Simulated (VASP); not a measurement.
# SiO2 (P6_322) in VASP: a series of runs, part 3 of 3

VASP 6.6.1. The steps go on from the part before.

## 5. Single point, r2SCAN

This run uses another cell than the first one, of 14.55 Å³/atom.

The input, POSCAR:

```
SiO2
1.0
    4.8576376675      0.0000000000      0.0000000000
   -2.4288188337      4.2068376224      0.0000000000
    0.0000000000      0.0000000000      8.5418119310
Si O
4 8
Direct
    0.6666666667      0.3333333333      0.9365356194
    0.6666666667      0.3333333333      0.5634643806
    0.3333333333      0.6666666667      0.0634643806
    0.3333333333      0.6666666667      0.4365356194
    0.0000000000      0.3823584908      0.0000000000
    0.3823584908      0.3823584908      0.5000000000
    0.6176415092      0.0000000000      0.5000000000
    0.6176415092      0.6176415092      0.0000000000
    0.0000000000      0.6176415092      0.5000000000
    0.6666666667      0.3333333333      0.7500000000
    0.3333333333      0.6666666667      0.2500000000
    0.3823584908      0.0000000000      0.0000000000
```

The input, INCAR.step1:

```
SYSTEM = SiO2
PREC     = Accurate       ! precision mode
ENCUT    = 520            ! plane-wave cutoff, eV
ISMEAR   = 0              ! smearing method
SIGMA    = 0.02           ! smearing width, eV
LREAL    = .False.        ! projectors in reciprocal space
LASPH    = .True.         ! aspherical terms in the spheres
NELM     = 60             ! most SCF steps
NBANDS   = 44             ! bands
GGA      = PE             ! functional
ALGO     = Normal         ! electronic algorithm
EDIFF    = 1E-4           ! SCF threshold, eV
LWAVE    = .True.         ! write WAVECAR
LCHARG   = .False.        ! write CHGCAR
```

The input, INCAR.step2:

```
SYSTEM = SiO2
PREC     = Accurate       ! precision mode
ENCUT    = 520            ! plane-wave cutoff, eV
EDIFF    = 1E-7           ! SCF threshold, eV
ISMEAR   = 0              ! smearing method
SIGMA    = 0.02           ! smearing width, eV
LREAL    = .False.        ! projectors in reciprocal space
LASPH    = .True.         ! aspherical terms in the spheres
NELM     = 60             ! most SCF steps
ALGO     = Normal         ! electronic algorithm
ISIF     = 2              ! what is computed and relaxed
LWAVE    = .False.        ! write WAVECAR
LCHARG   = .False.        ! write CHGCAR
METAGGA  = R2SCAN         ! meta-GGA
LMIXTAU  = .True.       
NBANDS   = 44             ! bands
ISTART   = 1
```

The input, KPOINTS:

```
regular mesh
0
Gamma
  6 6 4
  0 0 0
```

Potentials or basis: VASP PAW PBE potentials, release 64 (Si, O).

Run with:

```
$ cat potpaw_PBE.64/Si/POTCAR potpaw_PBE.64/O/POTCAR > POTCAR
$ cp INCAR.step1 INCAR
$ mpirun -np 1 vasp_std > vasp.out
$ cp INCAR.step2 INCAR
$ mpirun -np 1 vasp_std > vasp.out
```

OUTCAR:

```text
SYSTEM = SiO2
   PREC = Accurate
   ENCUT = 520
   EDIFF = 1E-7
   ISMEAR = 0
   LREAL = .False.
   LASPH = .True.
   NELM = 60
   ISIF = 2
   METAGGA = R2SCAN
   ISTART = 1

 ion  position               nearest neighbor table
   1  0.667  0.333  0.937-  10 1.59   5 1.61  12 1.61   8 1.61   3 3.01   3 3.01   3 3.01
   2  0.667  0.333  0.563-  10 1.59   7 1.61   9 1.61   6 1.61   4 3.01   4 3.01   4 3.01
   3  0.333  0.667  0.063-  11 1.59  12 1.61   5 1.61   8 1.61   1 3.01   1 3.01   1 3.01
   4  0.333  0.667  0.437-  11 1.59   9 1.61   7 1.61   6 1.61   2 3.01   2 3.01   2 3.01
   5  0.000  0.382  0.000-   1 1.61   3 1.61
   6  0.382  0.382  0.500-   4 1.61   2 1.61
   7  0.618  0.000  0.500-   2 1.61   4 1.61
   8  0.618  0.618  0.000-   1 1.61   3 1.61
   9  0.000  0.618  0.500-   4 1.61   2 1.61
  10  0.667  0.333  0.750-   1 1.59   2 1.59
  11  0.333  0.667  0.250-   3 1.59   4 1.59
  12  0.382  0.000  0.000-   3 1.61   1 1.61

  LATTYP: Found a hexagonal cell.
 ALAT       =     4.8576376675
 C/A-ratio  =     1.7584292028

[... 211 lines left out ...]
      5     -18.8151      2.00000
      6     -18.8151      2.00000
[... 976 lines left out ...]
     43      11.3916      0.00000
     44      11.3916      0.00000

------------------------ aborting loop because EDIFF is reached ----------------------------------------

  FORCE on cell =-STRESS in cart. coord.  units (eV):
  Direction    XX          YY          ZZ          XY          YZ          ZX
  --------------------------------------------------------------------------------------
  -------------------------------------------------------------------------------------
  Total        3.5475529      3.5475529      3.4425685      0.0000000      0.0000000      0.0000000
  in kB       32.5618135     32.5618135     31.5981968      0.0000000      0.0000000      0.0000000
  external PRESSURE =      32.2406080 kB  Pullay stress =       0.0000000 kB

 VOLUME and BASIS-vectors are now :
 -----------------------------------------------------------------------------
  energy-cutoff  :      520.00
  volume of cell :      174.55
      direct lattice vectors                 reciprocal lattice vectors
     4.857637667  0.000000000  0.000000000     0.205861381  0.118854124  0.000000000
    -2.428818834  4.206837622  0.000000000     0.000000000  0.237708248  0.000000000
     0.000000000  0.000000000  8.541811931     0.000000000  0.000000000  0.117071180

 POSITION                                       TOTAL-FORCE (eV/Angst)
 -----------------------------------------------------------------------------------
      2.42882      1.40228      7.99971        -0.000000      0.000000     -0.024947
      2.42882      1.40228      4.81301        -0.000000     -0.000000      0.024947
     -0.00000      2.80456      0.54210        -0.000000     -0.000000      0.024947
     -0.00000      2.80456      3.72881        -0.000000      0.000000     -0.024947
     -0.92868      1.60852      0.00000         0.002285     -0.003957     -0.000000
      0.92868      1.60852      4.27091        -0.002285     -0.003957     -0.000000
      3.00028      0.00000      4.27091         0.004570      0.000000     -0.000000
      1.50014      2.59832      0.00000         0.002285      0.003957     -0.000000
     -1.50014      2.59832      4.27091        -0.002285      0.003957     -0.000000
      2.42882      1.40228      6.40636        -0.000000     -0.000000     -0.000000
     -0.00000      2.80456      2.13545        -0.000000      0.000000     -0.000000
      1.85736      0.00000      0.00000        -0.004570      0.000000     -0.000000
 -----------------------------------------------------------------------------------
    total drift:                               -0.000001     -0.000000     -0.000000

  FREE ENERGIE OF THE ION-ELECTRON SYSTEM (eV)
  ---------------------------------------------------
  free  energy   TOTEN  =      -118.9637258370 eV

  energy  without entropy=     -118.9637258370  energy(sigma->0) =     -118.96372584
```

OSZICAR.step1:

```text
N       E                     dE             d eps       ncg     rms          rms(c)
DAV:   1     0.418025304566E+03    0.41803E+03   -0.32968E+04  1848   0.132E+03
DAV:   2    -0.747899180049E+02   -0.49282E+03   -0.47665E+03  2336   0.313E+02
DAV:   3    -0.107395944535E+03   -0.32606E+02   -0.32451E+02  2288   0.862E+01
DAV:   4    -0.107833077572E+03   -0.43713E+00   -0.43645E+00  2312   0.110E+01
DAV:   5    -0.107840942936E+03   -0.78654E-02   -0.78603E-02  2252   0.145E+00    0.301E+01
DAV:   6    -0.946403865441E+02    0.13201E+02   -0.49981E+01  2172   0.326E+01    0.143E+01
DAV:   7    -0.946132242692E+02    0.27162E-01   -0.16002E+00  2168   0.516E+00    0.512E+00
DAV:   8    -0.945902770296E+02    0.22947E-01   -0.85567E-02  2264   0.175E+00    0.203E+00
DAV:   9    -0.945982735505E+02   -0.79965E-02   -0.46510E-02  2048   0.122E+00    0.349E-01
DAV:  10    -0.946016282317E+02   -0.33547E-02   -0.42475E-03  2008   0.313E-01    0.110E-01
DAV:  11    -0.946016232374E+02    0.49943E-05   -0.96896E-04  2144   0.167E-01
   1 F= -.94601623E+02 E0= -.94601623E+02  d E =-.430780E-33
```

Wall time 6 min (1 thread of Intel Xeon 6975P-C (Granite Rapids), shared host); peak memory 0.35 GiB.

What came out:

```yaml
Free_energy: -118.9637 eV
Pressure: 3.2 GPa
Largest_force: 0.025 eV/Å
Band_gap_on_the_k_mesh: 6.27 eV (least direct gap 6.38 eV)
```

Forces on the atoms (eV/Å):
```
Si   0.000  0.000 -0.025
Si   0.000  0.000  0.025
Si   0.000  0.000  0.025
Si   0.000  0.000 -0.025
O    0.002 -0.004  0.000
O   -0.002 -0.004  0.000
O    0.005  0.000  0.000
O    0.002  0.004  0.000
O   -0.002  0.004  0.000
O    0.000  0.000  0.000
O    0.000  0.000  0.000
O   -0.005  0.000  0.000
```

Levels at points of the mesh, in eV from the valence-band top:
```
           k point  band 30  band 31  band 32  band 33  band 34  band 35
(0.00, 0.00, 0.00)    -0.74    -0.11    -0.11     6.27     8.90     8.92
(0.50, 0.00, 0.00)    -0.75    -0.66    -0.10     8.70     9.28     9.62
(0.00, 0.00, 0.50)    -0.68    -0.13    -0.13     7.11     7.11    10.27
(0.50, 0.00, 0.50)    -0.75    -0.43    -0.43     9.16     9.16     9.48
```

Caveat: the cell stands under pressure; the PAW data sets were made with another functional, which shifts forces and pressure a little.

## 6. Overview

| cell | gap on the mesh (eV) | pressure (GPa) | largest force (eV/Å) |
| --- | --- | --- | --- |
| a = 5.069, b = 5.069, c = 8.558 Å, angles 90.0, 90.0, 120.0°, 12 atoms, atomic positions A | 6.16 | -0.2 | 0.01 |
| a = 5.109, b = 5.109, c = 8.574 Å, angles 90.0, 90.0, 120.0°, 12 atoms, atomic positions B | 6.14 | -0.9 | 0.01 |
| a = 5.180, b = 5.180, c = 8.583 Å, angles 90.0, 90.0, 120.0°, 12 atoms, atomic positions C | 6.09 | -1.8 | 0.01 |
| a = 4.858, b = 4.858, c = 8.542 Å, angles 90.0, 90.0, 120.0°, 12 atoms, atomic positions D | 6.27 | 3.2 | 0.02 |

Alike in all rows: task single point; level r2SCAN; potentials or basis VASP PAW PBE potentials, release 64 (Si, O); no spin polarisation; k mesh 6 × 6 × 4; cutoff (eV) 520; smearing gaussian 0.02 eV.

Caveats: the PAW data sets were made with another functional, which shifts forces and pressure a little; the cell stands under pressure (at least some runs).

Absolute energies hang on the potentials; compare differences alone.
